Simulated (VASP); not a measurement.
# RbLaSn3 (R3m) in VASP: single point with PBE

Aim: the single point of RbLaSn3 with PBE.

Everything below comes from runs of VASP 6.6.1. Logs are shortened: lines on timing, memory, paths and dates and some standing lists are left out, and cuts for length are marked.

### 1 The cell of the first run

The structure is trigonal, space group R3m (No. 160). The conventional cell has a = 8.222 Å, b = 8.222 Å, c = 10.746 Å, α = 90.00°, β = 90.00°, γ = 120.00°. Rb (site symmetry 3m) has 12 Sn at 3.89 to 4.78 Å and 4 La at 4.28 to 4.80 Å within 5.1 Å. La (site symmetry 3m) has 6 Sn at 3.14 to 3.39 Å within 4.1 Å. Within 3.9 Å of Sn (site symmetry m) lie 2 Sn at 2.89 Å and 2 La at 3.14 to 3.39 Å and 1 Rb at 3.89 Å.

The cell was generated, and may not be a known phase.

### 2 Single point, PBE

File INCAR:

```
SYSTEM = RbLaSn3
ALGO     = Normal         ! electronic algorithm
EDIFF    = 1E-6           ! SCF threshold, eV
ENCUT    = 500            ! plane-wave cutoff, eV
GGA      = PE             ! functional
GGA_COMPAT= .FALSE.      
ISIF     = 2              ! what is computed and relaxed
ISMEAR   = 0              ! smearing method
LASPH    = .TRUE.         ! aspherical terms in the spheres
LCHARG   = .TRUE.         ! write CHGCAR
LELF     = .TRUE.         ! ELF
LMAXMIX  = 6              ! l up to which the mixer works
LREAL    = .FALSE.        ! projectors in reciprocal space
LVHAR    = .TRUE.       
LWAVE    = .FALSE.        ! write WAVECAR
NBANDS   = 39             ! bands
NELM     = 200            ! most SCF steps
PREC     = Accurate       ! precision mode
SIGMA    = 0.1            ! smearing width, eV
```

File KPOINTS:

```
k-points
0
G
  3 3 3
  0 0 0
```

File POSCAR:

```
RbLaSn3
1.0
    4.1109699992      2.3734696357      3.5819043179
   -4.1109699992      2.3734696357      3.5819043179
    0.0000000000     -4.7469392714      3.5819043179
Rb La Sn
1 1 3
Direct
    0.0301965582      0.0301965582      0.0301965582
    0.6322356267      0.6322356267      0.6322356267
    0.4742975979      0.4742975979      0.1229775693
    0.4742975979      0.1229775693      0.4742975979
    0.1229775693      0.4742975979      0.4742975979
```

Potentials or basis: VASP PAW PBE potentials, release 64 (Rb_sv, La, Sn_d).

Command:

```bash
> cat potpaw_PBE.64/Rb_sv/POTCAR potpaw_PBE.64/La/POTCAR potpaw_PBE.64/Sn_d/POTCAR > POTCAR
> mpirun -np 1 vasp_std > vasp.out
```

OUTCAR:

```text
SYSTEM = RbLaSn3
   EDIFF = 1E-6
   ENCUT = 500
   GGA = PE
   ISIF = 2
   ISMEAR = 0
   LASPH = .TRUE.
   LREAL = .FALSE.
   NELM = 200
   PREC = Accurate

 ion  position               nearest neighbor table
   1  0.030  0.030  0.030-   4 3.89   5 3.89   3 3.89   3 4.17   3 4.17   5 4.17   4 4.17   4 4.17
                             5 4.17   2 4.28   5 4.78   4 4.78   3 4.78
   2  0.632  0.632  0.632-   4 3.14   5 3.14   3 3.14   4 3.39   5 3.39   3 3.39   1 4.28
   3  0.474  0.474  0.123-   4 2.89   5 2.89   2 3.14   2 3.39   1 3.89   1 4.17   1 4.17   1 4.78

   4  0.474  0.123  0.474-   5 2.89   3 2.89   2 3.14   2 3.39   1 3.89   1 4.17   1 4.17   1 4.78

   5  0.123  0.474  0.474-   4 2.89   3 2.89   2 3.14   2 3.39   1 3.89   1 4.17   1 4.17   1 4.78

  LATTYP: Found a trigonal (rhomboedric) cell.
 ALAT       =     5.9467193467
 COS(alpha) =     0.0442072646

  Lattice vectors:

 A1 = (   4.1109699992,   2.3734696357,   3.5819043179)
 A2 = (  -4.1109699992,   2.3734696357,   3.5819043179)
 A3 = (   0.0000000000,  -4.7469392714,   3.5819043179)

Analysis of symmetry for initial positions (statically):
=====================================================================
 Subroutine PRICEL returns:
 Original cell was already a primitive cell.

 Routine SETGRP: Setting up the symmetry group for a
 trigonal (rhombohedral) supercell.

 Subroutine GETGRP returns: Found  6 space group operations
 (whereof  6 operations were pure point group operations)
 out of a pool of 12 trial point group operations.

The static configuration has the point symmetry C_3v.

Analysis of symmetry for dynamics (positions and initial velocities):
=====================================================================
 Subroutine PRICEL returns:
 Original cell was already a primitive cell.

 Routine SETGRP: Setting up the symmetry group for a
 trigonal (rhombohedral) supercell.

 Subroutine GETGRP returns: Found  6 space group operations
 (whereof  6 operations were pure point group operations)
 out of a pool of 12 trial point group operations.

The dynamic configuration has the point symmetry C_3v.

 Subroutine INISYM returns: Found  6 space group operations
 (whereof  6 operations are pure point group operations),
 and found     1 'primitive' translations

----------------------------------------------------------------------------------------

                                     Primitive cell

  volume of cell :     209.6975

  direct lattice vectors                    reciprocal lattice vectors
     4.110969999  2.373469636  3.581904318     0.121625796  0.070220686  0.093060368
    -4.110969999  2.373469636  3.581904318    -0.121625796  0.070220686  0.093060368
     0.000000000 -4.746939271  3.581904318     0.000000000 -0.140441373  0.093060368

  length of vectors
     5.946719347  5.946719347  5.946719347     0.168475551  0.168475551  0.168475551

  position of ions in fractional coordinates (direct lattice)
     0.030196558  0.030196558  0.030196558
     0.632235627  0.632235627  0.632235627
     0.474297598  0.474297598  0.122977569
     0.474297598  0.122977569  0.474297598
     0.122977569  0.474297598  0.474297598

  ion indices of the primitive-cell ions
   primitive index   ion index
                 1           1
                 2           2
                 3           3
                 4           4
                 5           5

----------------------------------------------------------------------------------------

 KPOINTS: k-points

Automatic generation of k-mesh.
 Grid dimensions read from file:
 generate k-points for:    3    3    3

 Generating k-lattice:

  Cartesian coordinates                     Fractional coordinates (reciprocal lattice)
     0.040541932  0.023406895  0.031020123     0.333333333 -0.000000000  0.000000000
    -0.040541932  0.023406895  0.031020123    -0.000000000  0.333333333  0.000000000
     0.000000000 -0.046813791  0.031020123     0.000000000  0.000000000  0.333333333

  Length of vectors
     0.056158517  0.056158517  0.056158517

  Shift w.r.t. Gamma in fractional coordinates (k-lattice)
     0.000000000  0.000000000  0.000000000

 Subroutine IBZKPT returns following result:
 ===========================================

 Found      6 irreducible k-points:

 Following reciprocal coordinates:
            Coordinates               Weight
  0.000000  0.000000  0.000000      1.000000
  0.333333 -0.000000  0.000000      6.000000
  0.333333  0.333333  0.000000      6.000000
 -0.333333  0.333333  0.000000      6.000000
  0.333333  0.333333  0.333333      2.000000
 -0.333333  0.333333  0.333333      6.000000
   k-points           NKPTS =      6   k-points in BZ     NKDIM =      6   number of bands    NBANDS=     39
   number of dos      NEDOS =    301   number of ions     NIONS =      5
   total plane-waves  NPLWV = 110592
   dimension x,y,z NGX =    48 NGY =   48 NGZ =   48
   dimension x,y,z NGXF=    96 NGYF=   96 NGZF=   96
   ions per type =               1   1   3
   NGX,Y,Z   is equivalent  to a cutoff of  13.42, 13.42, 13.42 a.u.
   NGXF,Y,Z  is equivalent  to a cutoff of  26.84, 26.84, 26.84 a.u.
 SYSTEM =  RbLaSn3
   PREC   = accura    normal or accurate (medium, high low for compatibility)
   ISTART =      0    job   : 0-new  1-cont  2-samecut
   ICHARG =      2    charge: 1-file 2-atom 10-const
   ISPIN  =      1    spin polarized calculation?
   LNONCOLLINEAR =      F non collinear calculations
   LSORBIT =      F    spin-orbit coupling
   LASPH  =      T    aspherical Exc in radial PAW
   ENCUT  =  500.0 eV  36.75 Ry    6.06 a.u.  10.84 10.84 10.84*2*pi/ulx,y,z
   NELM   =    200;   NELMIN=  2; NELMDL= -5     # of ELM steps
   EDIFF  = 0.1E-05   stopping-criterion for ELM
   LREAL  =      F    real-space projection
   EDIFFG = 0.1E-04   stopping-criterion for IOM
   NSW    =      0    number of steps for IOM
   IBRION =     -1    ionic relax: 0-MD 1-quasi-New 2-CG
   NFREE  =      0    steps in history (QN), initial steepest desc. (CG)
   ISIF   =      2    stress and relaxation
   ISYM   =      2    0-nonsym 1-usesym 2-fastsym
   POTIM  = 0.5000    time-step for ionic-motion
   TEBEG  =    0.0;   TEEND  =   0.0 temperature during run
   PSTRESS=    0.0 pullay stress
   NELECT =      62.0000    total number of electrons
   NUPDOWN=      -1.0000    fix difference up-down
   EMIN   =  10.00;   EMAX   =-10.00  energy-range for DOS
   EFERMI =   0.00;   METHOD = LEGACY
   ISMEAR =     0;   SIGMA  =   0.10  broadening in eV -4-tet -1-fermi 0-gaus
   EFERMI_NEDOS =   21; number of points for ismear=-14 and -15
   IALGO  =     38    algorithm
   IMIX   =      4    mixing-type and parameters
     AMIX     =   0.40;   BMIX     =  1.00
     AMIX_MAG =   1.60;   BMIX_MAG =  1.00
  volume/ion in A,a.u.               =      41.94       283.02
  Fermi-wavevector in a.u.,A,eV,Ry     =   1.090622  2.060977 16.183541  1.189457
  Thomas-Fermi vector in A             =   2.226850
   LORBIT       =      0    0 simple, 1 ext, 2 COOP (PROOUT), +10 PAW based schemes
   GGA     = PE    functional components
   LHFCALC =     F    Hartree Fock is set to
   AEXX    =    0.0000 exact exchange contribution
   IVDW    =     0    specifies the selected vdW correction
   LEPSILON=     F    determine dielectric tensor
   LRPA    =     F    only Hartree local field effects (RPA)
 non-spin polarized calculation
 Gauss-broadening in eV      SIGMA  =   0.10
  energy-cutoff  :      500.00
  volume of cell :      209.70
 maximum number of plane-waves:      5333
 NGX is ok and might be reduce to    48

 number of electron      62.0000013 magnetization

 Free energy of the ion-electron system (eV)
  ---------------------------------------------------
  ext. energy  EPLUGINS =         0.00000000
  ---------------------------------------------------
  free energy    TOTEN  =       -18.03705199 eV

  energy without entropy =      -18.00458327  energy(sigma->0) =      -18.02081763

 E-fermi :   4.0162     XC(G=0):  -8.1422

 val. band max:        3.9827938313   @ k =   0.3333   0.3333   0.3333
 cond. band min:       4.0189947134   @ k =   0.3333   0.3333   0.0000
 fundamental gap:      0.0362008821
 Fermi energy:         4.0161989266

 k-point     1 :       0.0000    0.0000    0.0000
  band No.  band energies     occupation
      1     -29.2886      2.00000
      2     -23.7611      2.00000
      3     -17.3197      2.00000
      4     -17.2663      2.00000
      5     -17.2663      2.00000
      6     -17.1979      2.00000
[... 31 lines left out ...]
     38       5.3892      0.00000
     39       5.4600      0.00000

 k-point     2 :       0.3333   -0.0000    0.0000
  band No.  band energies     occupation
      1     -29.2884      2.00000
      2     -23.7610      2.00000
      3     -17.3265      2.00000
      4     -17.2641      2.00000
      5     -17.2639      2.00000
      6     -17.1978      2.00000
[... 31 lines left out ...]
     38       5.4803      0.00000
     39       5.4816      0.00000

 k-point     3 :       0.3333    0.3333    0.0000
  band No.  band energies     occupation
      1     -29.2881      2.00000
      2     -23.7609      2.00000
      3     -17.3263      2.00000
      4     -17.2639      2.00000
      5     -17.2632      2.00000
      6     -17.1964      2.00000
[... 31 lines left out ...]
     38       5.4897      0.00000
     39       5.4905      0.00000

 k-point     4 :      -0.3333    0.3333    0.0000
  band No.  band energies     occupation
      1     -29.2881      2.00000
      2     -23.7609      2.00000
      3     -17.3297      2.00000
      4     -17.2630      2.00000
      5     -17.2623      2.00000
      6     -17.1968      2.00000
[... 31 lines left out ...]
     38       5.4587      0.00000
     39       5.5060      0.00000

 k-point     5 :       0.3333    0.3333    0.3333
  band No.  band energies     occupation
      1     -29.2879      2.00000
      2     -23.7608      2.00000
      3     -17.3189      2.00000
      4     -17.2649      2.00000
      5     -17.2649      2.00000
      6     -17.1943      2.00000
[... 31 lines left out ...]
     38       5.4942      0.00000
     39       5.4943      0.00000

 k-point     6 :      -0.3333    0.3333    0.3333
  band No.  band energies     occupation
      1     -29.2879      2.00000
      2     -23.7608      2.00000
      3     -17.3262      2.00000
      4     -17.2632      2.00000
      5     -17.2629      2.00000
      6     -17.1951      2.00000
[... 31 lines left out ...]
     38       5.4681      0.00000
     39       5.4917      0.00000

------------------------ aborting loop because EDIFF is reached ----------------------------------------

  FORCE on cell =-STRESS in cart. coord.  units (eV):
  Direction    XX          YY          ZZ          XY          YZ          ZX
  --------------------------------------------------------------------------------------
  -------------------------------------------------------------------------------------
  Total        0.2359782      0.2359782      0.8520418      0.0000000     -0.0000000      0.0000000
  in kB        1.8029728      1.8029728      6.5099592      0.0000000     -0.0000000      0.0000000
  external PRESSURE =       3.3719683 kB  Pullay stress =       0.0000000 kB

 VOLUME and BASIS-vectors are now :
 -----------------------------------------------------------------------------
  energy-cutoff  :      500.00
  volume of cell :      209.70
      direct lattice vectors                 reciprocal lattice vectors
     4.110969999  2.373469636  3.581904318     0.121625796  0.070220686  0.093060368
    -4.110969999  2.373469636  3.581904318    -0.121625796  0.070220686  0.093060368
     0.000000000 -4.746939271  3.581904318     0.000000000 -0.140441373  0.093060368

 POSITION                                       TOTAL-FORCE (eV/Angst)
 -----------------------------------------------------------------------------------
      0.00000      0.00000      0.32448         0.000000     -0.000000     -0.008518
      0.00000      0.00000      6.79382         0.000000     -0.000000     -0.010218
      0.00000      1.66769      3.83827         0.000000      0.062235      0.006245
      1.44427     -0.83385      3.83827         0.053897     -0.031118      0.006245
     -1.44427     -0.83385      3.83827        -0.053897     -0.031118      0.006245
 -----------------------------------------------------------------------------------
    total drift:                               -0.000000      0.000000     -0.002163

  FREE ENERGIE OF THE ION-ELECTRON SYSTEM (eV)
  ---------------------------------------------------
  free  energy   TOTEN  =       -18.0370519893 eV

  energy  without entropy=      -18.0045832704  energy(sigma->0) =      -18.02081763
```

Run time: 62 s. Hardware: 1 thread of Intel Xeon 8481C, shared host; peak memory 0.34 GiB.

What came out:

```
Free energy            : -18.0371 eV
Pressure               : 0.3 GPa
Largest force          : 0.063 eV/Å
Band gap on the k mesh : zero (bands 31 and 32 overlap by 0.24 eV)
```

Forces on the atoms (eV/Å):
```
Rb   0.000  0.000 -0.009
La   0.000  0.000 -0.010
Sn   0.000  0.062  0.006
Sn   0.054 -0.031  0.006
Sn  -0.054 -0.031  0.006
```

Caveat: spin-orbit coupling is left out, which moves the levels of the heavy elements.

The gap in the log of VASP goes by the Fermi energy; the results here count the filled bands.